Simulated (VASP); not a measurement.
The system is GaSb.

```xyz
2
Lattice="-0.1166 3.0719 3.0719 3.0719 -0.1166 3.0719 3.0719 3.0719 -0.1166" Properties=species:S:1:pos:R:3 pbc="T T T"
Ga   -0.0152   -0.0152   -0.0152
Sb    1.5220    1.5220    1.5220
```

This cell differs from its parent crystal: epitaxial 111 strain +4.0%.

Base run:

* Program: VASP 6.6.1
* Functional: HSE06
* Potentials or basis: VASP PAW PBE potentials, release 64 (Ga_d, Sb)
* Cutoff: 520 eV
* k mesh: 6 × 6 × 6
* Occupations: fermi-dirac, width 0.02 eV
* Spin: no spin polarisation

Its results: band gap on the k mesh 0.36 eV (least direct gap 0.38 eV); pressure -3.0 GPa; largest force 0.019 eV/Å.

Question: The run is repeated on the same cell with these changes: functional from HSE06 to r2SCAN; k mesh from 6 × 6 × 6 to 8 × 8 × 8. What comes out?

Answer: Band gap on the k mesh 0.11 eV (least direct gap 0.41 eV); pressure -2.6 GPa; largest force 0.004 eV/Å.

Several settings changed at once.

Caveats: the PAW data sets were made with another functional, which shifts forces and pressure a little; spin-orbit coupling is left out, which moves the levels of the heavy elements; semilocal functionals underestimate gaps, and a narrow one can read as zero (at least some runs).

A k mesh can miss the band edges.

Wall times with 2 atoms in the input: r2SCAN single point, 1.9 min on one MPI rank of AMD EPYC 9R45 (Zen 5); HSE06 single point, 41 min on 2 MPI ranks of Intel Xeon 6975P-C (Granite Rapids). Launch command of the longer: `mpirun -np 2 vasp_std > vasp.out`. This isn't a like-for-like benchmark. The hosts were shared with other jobs, which can slow a run.
